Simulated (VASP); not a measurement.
A run of VASP 6.6.1:

The input POSCAR:

```
SnTe
1.0
    0.0000000000      3.1508500000      3.1508500000
    3.1508500000      0.0000000000      3.1508500000
    3.1508500000      3.1508500000      0.0000000000
Sn Te
1 1
Direct
    0.0000000000      0.0000000000      0.0000000000
    0.5000000000      0.5000000000      0.5000000000
```

INCAR.step1

```
ALGO = Normal
EDIFF = 1E-6
ENCUT = 400
GGA = PE
GGA_COMPAT = F
ISIF = 2
ISMEAR = 0
LASPH = T
LCHARG = T
LORBIT = 11
LREAL = F
LWAVE = F
NBANDS = 17
NEDOS = 2001
NELM = 120
PREC = Accurate
SIGMA = 0.01
```

The input KPOINTS.step1:

```
k-points
0
Gamma
  6 6 6
```

File INCAR.step2:

```
ALGO = Normal
EDIFF = 1E-6
ENCUT = 400
GGA = PE
GGA_COMPAT = F
ICHARG = 11
ISIF = 2
ISMEAR = -5
LASPH = T
LCHARG = F
LORBIT = 10
LREAL = F
LWAVE = F
NEDOS = 2001
NELM = 120
PREC = Accurate
SIGMA = 0.01
```

The input KPOINTS.step2:

```
k-points
0
Gamma
  9 9 9
```

Potentials or basis: VASP PAW PBE potentials, release 64 (Sn_d, Te).

Run with:

```bash
$ cat potpaw_PBE.64/Sn_d/POTCAR potpaw_PBE.64/Te/POTCAR > POTCAR
$ cp INCAR.step1 INCAR
$ cp KPOINTS.step1 KPOINTS
$ mpirun -np 1 vasp_std > vasp.out
$ cp INCAR.step2 INCAR
$ cp KPOINTS.step2 KPOINTS
$ mpirun -np 1 vasp_std > vasp.out
```

Hardware: 1 thread of Intel Xeon 8481C (shared host).

Task: Estimate the wall time of this run.

Result: Run time: 24 s on 1 thread of Intel Xeon 8481C, on a shared host, peak memory 0.17 GiB. Counts: k points 35.
